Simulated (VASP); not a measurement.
# Ba3Mg2 (P-3m1) in VASP: single point with PBE

Aim: the single point of Ba3Mg2 with PBE.

Program: VASP 6.6.1. These are calculated values, not measurements. Logs are shortened: lines on timing, memory, paths and dates and some standing lists are left out, and cuts for length are marked.

### Step 1. The cell of the first run

The structure is trigonal, space group P-3m1 (No. 164). The conventional cell has a = 6.035 Å, b = 6.035 Å, c = 7.446 Å, α = 90.00°, β = 90.00°, γ = 120.00°. Ba (site symmetry -3m) has 6 Mg at 3.62 Å and 6 Ba at 4.34 Å within 4.8 Å. Ba (site symmetry 3m) has 5 Mg at 3.56 to 3.88 Å and 6 Ba at 4.17 to 4.34 Å within 4.7 Å. Mg (site symmetry 3m) has 8 Ba at 3.56 to 3.88 Å and 3 Mg at 4.00 Å within 4.7 Å.

The cell was generated, and may not be a known phase.

### Step 2. Single point, PBE

File INCAR:

```
ALGO = Normal
EDIFF = 1E-6
ENCUT = 600
GGA = PE
GGA_COMPAT = False
ISIF = 2
ISMEAR = 0
LASPH = True
LCHARG = True
LELF = True
LREAL = False
LVHAR = True
LWAVE = False
NBANDS = 25
NELM = 120
PREC = Accurate
SIGMA = 0.2
```

File KPOINTS:

```
k-points
0
Gamma
  4 4 3
```

File POSCAR:

```
Ba3Mg2
1.0
    6.0353740881      0.0000000000      0.0000000000
   -3.0176870441      5.2267872817      0.0000000000
    0.0000000000      0.0000000000      7.4459343434
Ba Mg
3 2
Direct
    0.0000000000      0.0000000000      0.0000000000
    0.3333333333      0.6666666667      0.6533152685
    0.6666666667      0.3333333333      0.3466847315
    0.3333333333      0.6666666667      0.1319376440
    0.6666666667      0.3333333333      0.8680623560
```

Potentials or basis: VASP PAW PBE potentials, release 64 (Ba_sv, Mg).

The run is started by

```sh
$ cat potpaw_PBE.64/Ba_sv/POTCAR potpaw_PBE.64/Mg/POTCAR > POTCAR
$ mpirun -np 1 vasp_std > vasp.out
```

OUTCAR:

```text
EDIFF = 1E-6
   ENCUT = 600
   GGA = PE
   ISIF = 2
   ISMEAR = 0
   LASPH = True
   LREAL = False
   NELM = 120
   PREC = Accurate

 ion  position               nearest neighbor table
   1  0.000  0.000  0.000-   4 3.62   5 3.62   5 3.62   4 3.62   5 3.62   4 3.62   2 4.34   3 4.34
                             2 4.34   3 4.34   3 4.34   2 4.34
   2  0.333  0.667  0.653-   4 3.56   5 3.83   5 3.83   5 3.83   4 3.88   3 4.17   3 4.17   3 4.17
                             1 4.34   1 4.34   1 4.34
   3  0.667  0.333  0.347-   5 3.56   4 3.83   4 3.83   4 3.83   5 3.88   2 4.17   2 4.17   2 4.17
                             1 4.34   1 4.34   1 4.34
   4  0.333  0.667  0.132-   2 3.56   1 3.62   1 3.62   1 3.62   3 3.83   3 3.83   3 3.83   2 3.88

   5  0.667  0.333  0.868-   3 3.56   1 3.62   1 3.62   1 3.62   2 3.83   2 3.83   2 3.83   3 3.88

  LATTYP: Found a hexagonal cell.
 ALAT       =     6.0353740881
 C/A-ratio  =     1.2337154640

  Lattice vectors:

 A1 = (   6.0353740881,   0.0000000000,   0.0000000000)
 A2 = (  -3.0176870441,   5.2267872817,   0.0000000000)
 A3 = (   0.0000000000,   0.0000000000,   7.4459343434)

Analysis of symmetry for initial positions (statically):
=====================================================================
 Subroutine PRICEL returns:
 Original cell was already a primitive cell.

 Routine SETGRP: Setting up the symmetry group for a
 hexagonal supercell.

 Subroutine GETGRP returns: Found 12 space group operations
 (whereof 12 operations were pure point group operations)
 out of a pool of 24 trial point group operations.

The static configuration has the point symmetry D_3d.

Analysis of symmetry for dynamics (positions and initial velocities):
=====================================================================
 Subroutine PRICEL returns:
 Original cell was already a primitive cell.

 Routine SETGRP: Setting up the symmetry group for a
 hexagonal supercell.

 Subroutine GETGRP returns: Found 12 space group operations
 (whereof 12 operations were pure point group operations)
 out of a pool of 24 trial point group operations.

The dynamic configuration has the point symmetry D_3d.

 Subroutine INISYM returns: Found 12 space group operations
 (whereof 12 operations are pure point group operations),
 and found     1 'primitive' translations

----------------------------------------------------------------------------------------

                                     Primitive cell

  volume of cell :     234.8866

  direct lattice vectors                    reciprocal lattice vectors
     6.035374088  0.000000000  0.000000000     0.165689812  0.095661058  0.000000000
    -3.017687044  5.226787282  0.000000000     0.000000000  0.191322115  0.000000000
     0.000000000  0.000000000  7.445934343     0.000000000  0.000000000  0.134301480

  length of vectors
     6.035374088  6.035374088  7.445934343     0.191322116  0.191322115  0.134301480

  position of ions in fractional coordinates (direct lattice)
     0.000000000  0.000000000  0.000000000
     0.333333333  0.666666667  0.653315269
     0.666666667  0.333333333  0.346684731
     0.333333333  0.666666667  0.131937644
     0.666666667  0.333333333  0.868062356

  ion indices of the primitive-cell ions
   primitive index   ion index
                 1           1
                 2           2
                 3           3
                 4           4
                 5           5

----------------------------------------------------------------------------------------

 KPOINTS: k-points

Automatic generation of k-mesh.
 Grid dimensions read from file:
 generate k-points for:    4    4    3

 Generating k-lattice:

  Cartesian coordinates                     Fractional coordinates (reciprocal lattice)
     0.041422453  0.023915264  0.000000000     0.250000000  0.000000000  0.000000000
     0.000000000  0.047830529  0.000000000     0.000000000  0.250000000  0.000000000
     0.000000000  0.000000000  0.044767160     0.000000000  0.000000000  0.333333333

  Length of vectors
     0.047830529  0.047830529  0.044767160

  Shift w.r.t. Gamma in fractional coordinates (k-lattice)
     0.000000000  0.000000000  0.000000000

 Subroutine IBZKPT returns following result:
 ===========================================

 Found      9 irreducible k-points:

 Following reciprocal coordinates:
            Coordinates               Weight
  0.000000  0.000000  0.000000      1.000000
  0.250000 -0.000000  0.000000      6.000000
  0.500000 -0.000000  0.000000      3.000000
  0.250000  0.250000  0.000000      6.000000
  0.000000  0.000000  0.333333      2.000000
  0.250000 -0.000000  0.333333      6.000000
  0.000000  0.250000  0.333333      6.000000
  0.500000 -0.000000  0.333333      6.000000
  0.250000  0.250000  0.333333     12.000000
   k-points           NKPTS =      9   k-points in BZ     NKDIM =      9   number of bands    NBANDS=     25
   number of dos      NEDOS =    301   number of ions     NIONS =      5
   total plane-waves  NPLWV = 138240
   dimension x,y,z NGX =    48 NGY =   48 NGZ =   60
   dimension x,y,z NGXF=    96 NGYF=   96 NGZF=  120
   ions per type =               3   2
   NGX,Y,Z   is equivalent  to a cutoff of  13.22, 13.22, 13.40 a.u.
   NGXF,Y,Z  is equivalent  to a cutoff of  26.44, 26.44, 26.79 a.u.
 SYSTEM =  unknown system
   PREC   = accura    normal or accurate (medium, high low for compatibility)
   ISTART =      0    job   : 0-new  1-cont  2-samecut
   ICHARG =      2    charge: 1-file 2-atom 10-const
   ISPIN  =      1    spin polarized calculation?
   LNONCOLLINEAR =      F non collinear calculations
   LSORBIT =      F    spin-orbit coupling
   LASPH  =      T    aspherical Exc in radial PAW
   ENCUT  =  600.0 eV  44.10 Ry    6.64 a.u.  12.05 12.05 14.87*2*pi/ulx,y,z
   NELM   =    120;   NELMIN=  2; NELMDL= -5     # of ELM steps
   EDIFF  = 0.1E-05   stopping-criterion for ELM
   LREAL  =      F    real-space projection
   EDIFFG = 0.1E-04   stopping-criterion for IOM
   NSW    =      0    number of steps for IOM
   IBRION =     -1    ionic relax: 0-MD 1-quasi-New 2-CG
   NFREE  =      0    steps in history (QN), initial steepest desc. (CG)
   ISIF   =      2    stress and relaxation
   ISYM   =      2    0-nonsym 1-usesym 2-fastsym
   POTIM  = 0.5000    time-step for ionic-motion
   TEBEG  =    0.0;   TEEND  =   0.0 temperature during run
   PSTRESS=    0.0 pullay stress
   NELECT =      34.0000    total number of electrons
   NUPDOWN=      -1.0000    fix difference up-down
   EMIN   =  10.00;   EMAX   =-10.00  energy-range for DOS
   EFERMI =   0.00;   METHOD = LEGACY
   ISMEAR =     0;   SIGMA  =   0.20  broadening in eV -4-tet -1-fermi 0-gaus
   EFERMI_NEDOS =   21; number of points for ismear=-14 and -15
   IALGO  =     38    algorithm
   IMIX   =      4    mixing-type and parameters
     AMIX     =   0.40;   BMIX     =  1.00
     AMIX_MAG =   1.60;   BMIX_MAG =  1.00
  volume/ion in A,a.u.               =      46.98       317.02
  Fermi-wavevector in a.u.,A,eV,Ry     =   0.859571  1.624354 10.052831  0.738862
  Thomas-Fermi vector in A             =   1.976946
   LORBIT       =      0    0 simple, 1 ext, 2 COOP (PROOUT), +10 PAW based schemes
   GGA     = PE    functional components
   LHFCALC =     F    Hartree Fock is set to
   AEXX    =    0.0000 exact exchange contribution
   IVDW    =     0    specifies the selected vdW correction
   LEPSILON=     F    determine dielectric tensor
   LRPA    =     F    only Hartree local field effects (RPA)
 non-spin polarized calculation
 Gauss-broadening in eV      SIGMA  =   0.20
  energy-cutoff  :      600.00
  volume of cell :      234.89
 maximum number of plane-waves:      7868
   NGX = 25   NGY = 25   NGZ = 29

 number of electron      33.9999998 magnetization

 Free energy of the ion-electron system (eV)
  ---------------------------------------------------
  ext. energy  EPLUGINS =         0.00000000
  ---------------------------------------------------
  free energy    TOTEN  =        -8.58643665 eV

  energy without entropy =       -8.46542926  energy(sigma->0) =       -8.52593296

 E-fermi :   1.6938     XC(G=0):  -7.5975

 val. band max:        1.6236833601   @ k =   0.0000   0.2500   0.3333
 cond. band min:       1.7539553472   @ k =   0.2500   0.2500   0.3333
 fundamental gap:      0.1302719871
 Fermi energy:         1.6938438121

 k-point     1 :       0.0000    0.0000    0.0000
  band No.  band energies     occupation
      1     -27.1100      2.00000
      2     -27.0609      2.00000
      3     -26.7766      2.00000
      4     -12.3979      2.00000
      5     -12.3979      2.00000
      6     -12.3409      2.00000
[... 17 lines left out ...]
     24       4.3039      0.00000
     25       4.3044      0.00000

 k-point     2 :       0.2500   -0.0000    0.0000
  band No.  band energies     occupation
      1     -27.1032      2.00000
      2     -27.0668      2.00000
      3     -26.7770      2.00000
      4     -12.4478      2.00000
      5     -12.4285      2.00000
      6     -12.3894      2.00000
[... 17 lines left out ...]
     24       3.7208      0.00000
     25       4.1865      0.00000

 k-point     3 :       0.5000   -0.0000    0.0000
  band No.  band energies     occupation
      1     -27.0925      2.00000
      2     -27.0767      2.00000
      3     -26.7774      2.00000
      4     -12.4527      2.00000
      5     -12.4412      2.00000
      6     -12.4234      2.00000
[... 132 lines left out ...]
 k-point     8 :       0.5000   -0.0000    0.3333
  band No.  band energies     occupation
      1     -27.0925      2.00000
      2     -27.0766      2.00000
      3     -26.7774      2.00000
      4     -12.4814      2.00000
      5     -12.4331      2.00000
      6     -12.4038      2.00000
[... 17 lines left out ...]
     24       3.8096      0.00000
     25       3.8270      0.00000

 k-point     9 :       0.2500    0.2500    0.3333
  band No.  band energies     occupation
      1     -27.0925      2.00000
      2     -27.0767      2.00000
      3     -26.7774      2.00000
      4     -12.4705      2.00000
      5     -12.4450      2.00000
      6     -12.4204      2.00000
[... 17 lines left out ...]
     24       3.5118      0.00000
     25       3.9329      0.00000

------------------------ aborting loop because EDIFF is reached ----------------------------------------

  FORCE on cell =-STRESS in cart. coord.  units (eV):
  Direction    XX          YY          ZZ          XY          YZ          ZX
  --------------------------------------------------------------------------------------
  -------------------------------------------------------------------------------------
  Total        0.8175642      0.8175642      1.1056211     -0.0000000      0.0000000      0.0000000
  in kB        5.5766605      5.5766605      7.5415161     -0.0000000      0.0000000      0.0000000
  external PRESSURE =       6.2316124 kB  Pullay stress =       0.0000000 kB

 VOLUME and BASIS-vectors are now :
 -----------------------------------------------------------------------------
  energy-cutoff  :      600.00
  volume of cell :      234.89
      direct lattice vectors                 reciprocal lattice vectors
     6.035374088  0.000000000  0.000000000     0.165689812  0.095661058  0.000000000
    -3.017687044  5.226787282  0.000000000     0.000000000  0.191322115  0.000000000
     0.000000000  0.000000000  7.445934343     0.000000000  0.000000000  0.134301480

 POSITION                                       TOTAL-FORCE (eV/Angst)
 -----------------------------------------------------------------------------------
      0.00000      0.00000      0.00000         0.000000      0.000000      0.000000
     -0.00000      3.48452      4.86454        -0.000000      0.000000      0.026577
      3.01769      1.74226      2.58139         0.000000      0.000000     -0.026577
     -0.00000      3.48452      0.98240         0.000000      0.000000      0.071840
      3.01769      1.74226      6.46354         0.000000     -0.000000     -0.071840
 -----------------------------------------------------------------------------------
    total drift:                               -0.000000      0.000000     -0.000000

  FREE ENERGIE OF THE ION-ELECTRON SYSTEM (eV)
  ---------------------------------------------------
  free  energy   TOTEN  =        -8.5864366508 eV

  energy  without entropy=       -8.4654292614  energy(sigma->0) =       -8.52593296
```

It took 70 s on 1 thread of Intel Xeon 8481C, shared host; peak memory 0.37 GiB.

Results:

```yaml
Free_energy: -8.5864 eV
Pressure: 0.6 GPa
Largest_force: 0.072 eV/Å
Band_gap_on_the_k_mesh: zero (bands 17 and 18 overlap by 0.29 eV)
```

Forces in eV/Å, atoms in the order of the input:
```
Ba   0.000  0.000  0.000
Ba   0.000  0.000  0.027
Ba   0.000  0.000 -0.027
Mg   0.000  0.000  0.072
Mg   0.000  0.000 -0.072
```

Caveat: spin-orbit coupling is left out, which moves the levels of the heavy elements.

The gap in the log of VASP goes by the Fermi energy; the results here count the filled bands.